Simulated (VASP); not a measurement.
Set up this calculation in VASP 6.6.1, as the native input.

```yaml
Task: single point
Functional: PBE
Potentials_or_basis: VASP PAW PBE potentials, release 64 (As, Al)
Cutoff: 500 eV
k_mesh: 8 × 8 × 8
Occupations: gaussian, width 0.012 eV
Spin: no spin polarisation
Dipole_correction: no
Further_INCAR_settings: ALGO = Normal; EDIFF = 1e-06; NBANDS = 11
```

The structure of AlAs lies in POSCAR:

```
AlAs
1.0
    0.0000000000      2.8304000000      2.8304000000
    2.8304000000      0.0000000000      2.8304000000
    2.8304000000      2.8304000000      0.0000000000
As Al
1 1
Direct
    0.7500000000      0.7500000000      0.7500000000
    0.0000000000      0.0000000000      0.0000000000
```

The input as run:

INCAR

```
PREC     = Accurate       # precision mode
ENCUT    = 500            # plane-wave cutoff, eV
EDIFF    = 1E-6           # SCF threshold, eV
ISMEAR   = 0              # smearing method
SIGMA    = 0.012          # smearing width, eV
LREAL    = F              # projectors in reciprocal space
LASPH    = T              # aspherical terms in the spheres
NELM     = 120            # most SCF steps
ALGO     = Normal         # electronic algorithm
ISIF     = 2              # what is computed and relaxed
LWAVE    = F              # write WAVECAR
LCHARG   = T              # write CHGCAR
GGA      = PE             # functional
LELF     = T              # ELF
LVHAR    = T            
NBANDS   = 11             # bands
GGA_COMPAT= F
```

KPOINTS

```
Automatic mesh
0
Gamma
  8 8 8
```

Potentials or basis: VASP PAW PBE potentials, release 64 (As, Al).

Command:

```sh
$ cat potpaw_PBE.64/As/POTCAR potpaw_PBE.64/Al/POTCAR > POTCAR
$ mpirun -np 1 vasp_std > vasp.out
```

It gave:

- Pressure: 2.8 GPa
- Band gap on the k mesh: 1.43 eV, indirect (least direct gap 2.06 eV)

Run time: 26 s on 1 thread of AMD EPYC 7R43 64-Core Processor (Zen 3), on a shared host, peak memory 0.14 GiB.
